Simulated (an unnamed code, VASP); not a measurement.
**One calculation of TiO2, two programs**

INCAR

```
PREC = Accurate
ENCUT = 520
EDIFF = 1E-6
ISMEAR = 0
SIGMA = 0.05
LREAL = False
LASPH = True
NELM = 150
ALGO = Normal
ISIF = 2
LWAVE = False
LCHARG = False
LMAXMIX = 4
LDAU = True
LDAUTYPE = 2
LDAUL = 2 -1
LDAUU = 4 0
LDAUJ = 0 0
LDAUPRINT = 1
GGA = PE
NBANDS = 33
```

Contents of KPOINTS:

```
Automatic mesh
0
Gamma
  8 8 8
```

POSCAR

```
TiO2
1.0
   -1.8306501367      1.8306501367      5.3154757370
    1.8306501367     -1.8306501367      5.3154757370
    1.8306501367      1.8306501367     -5.3154757370
Ti O
2 4
Direct
    0.0000000000      0.0000000000      0.0000000000
    0.7500000000      0.2500000000      0.5000000000
    0.1950026379      0.1950026379      0.0000000000
    0.9450026379      0.4450026379      0.5000000000
    0.5549973621      0.0549973621      0.5000000000
    0.8049973621      0.8049973621      0.0000000000
```

Input for the unnamed code:

```yaml
crystal:
  lattice:
    - [-1.8306501367, 1.8306501367, 5.315475737]
    - [1.8306501367, -1.8306501367, 5.315475737]
    - [1.8306501367, 1.8306501367, -5.315475737]
  atoms:
    - { symbol: Ti, position: [0.0, 0.0, 0.0] }
    - { symbol: Ti, position: [0.75, 0.25, 0.5] }
    - { symbol: O, position: [0.1950026379, 0.1950026379, 0.0] }
    - { symbol: O, position: [0.9450026379, 0.4450026379, 0.5] }
    - { symbol: O, position: [0.5549973621, 0.0549973621, 0.5] }
    - { symbol: O, position: [0.8049973621, 0.8049973621, 0.0] }
basis:
  ecutwfc: 520.0
kpoints:
  mp_grid: { grid: [8, 8, 8] }
hamiltonian:
  xc: pbe
  pseudopotentials: { kind: paw, paw: { folder: soft_1 } }
  hubbard: { sites: [{ species: Ti, l: d, u_eff: 4.0 }] }
scf:
  occupations: { method: gaussian, width: 0.05 }
output:
  forces: true
  stress: true
  eigenvalues: true
```

Alike in both runs: task single point; functional PBE; k mesh 8 × 8 × 8; occupations gaussian, width 0.05 eV; no spin polarisation; Hubbard terms Ti d U = 4.0 eV.

|  | VASP | unnamed code |
| --- | --- | --- |
| version | VASP 6.6.1 | unnamed code |
| potentials or method | VASP PAW PBE potentials, release 64 (Ti_sv, O) | scalar-relativistic, plane waves, PAW |
| plane-wave cutoff (eV) | 520 | 520 |
| valence electrons in the cell | 48 | 48 |

The unnamed code gave:

```
gap on the k mesh at the Fermi level (eV)                     : 2.95
least direct gap on the mesh (eV)                             : 3.20
pressure (GPa)                                                : 3.5
traceless stress, the component that is largest in VASP (GPa) : -6.98
rms of the force components (eV/Å)                            : 0.143
```

Q: What did VASP give for the same quantities?

A: gap on the k mesh at the Fermi level (eV): 3.02; least direct gap on the mesh (eV): 3.26; pressure (GPa): 8.0; traceless stress, the component that is largest in VASP (GPa): -8.38; rms of the force components (eV/Å): 0.160.

The programs project onto different local orbitals, so the same U acts differently, and such runs can settle in different states. Atom by atom the forces differ by 0.016 eV/Å (rms over components).

How long it took:

- unnamed code: 12 s of wall time on 2 threads of an Arm Neoverse V1, started by `dft run input.yaml --threads 2 --pin off --max-ram 4096MiB --backend cpu --events-out ev --progress --plain --runs-dir out`.

Each run was timed once on a shared host, so it is rough. A time includes anything else that the run computed. The unnamed code was a development build. These times show the scale of the cost.
